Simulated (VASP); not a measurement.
Here is a VASP 6.6.1 calculation.

INCAR

```
SYSTEM = V
ALGO = Normal
EDIFF = 1E-8
ENCUT = 520
GGA = PE
ISIF = 2
ISMEAR = -1
ISPIN = 2
LASPH = .TRUE.
LCHARG = .FALSE.
LEFG = .TRUE.
LMAXMIX = 4
LORBIT = 11
LREAL = .FALSE.
LWAVE = .FALSE.
MAGMOM = 1.5
NBANDS = 16
NELM = 150
PREC = Accurate
SIGMA = 0.05
```

The input KPOINTS:

```
k-points
0
G
  16 16 16
  0 0 0
```

File POSCAR:

```
V
1.0
   -1.4988666745      1.4988666745      1.4988666745
    1.4988666745     -1.4988666745      1.4988666745
    1.4988666745      1.4988666745     -1.4988666745
V
1
Direct
    0.0000000000      0.0000000000      0.0000000000
```

Potentials or basis: VASP PAW PBE potentials, release 64 (V_sv).

Command:

```console
$ cat potpaw_PBE.64/V_sv/POTCAR > POTCAR
$ mpirun -np 1 vasp_std > vasp.out
```

(1) Predict the net moment.

(2) Estimate the pressure.

Results:

(1) 0.00 μB per cell.

(2) 0.3 GPa.

Caveat: the moments typed at the start vanished in this run.

Time and hardware: the VASP run behind this needed 51 s on one MPI rank of AMD EPYC 7R13. The host was shared with other jobs, which can slow a run.
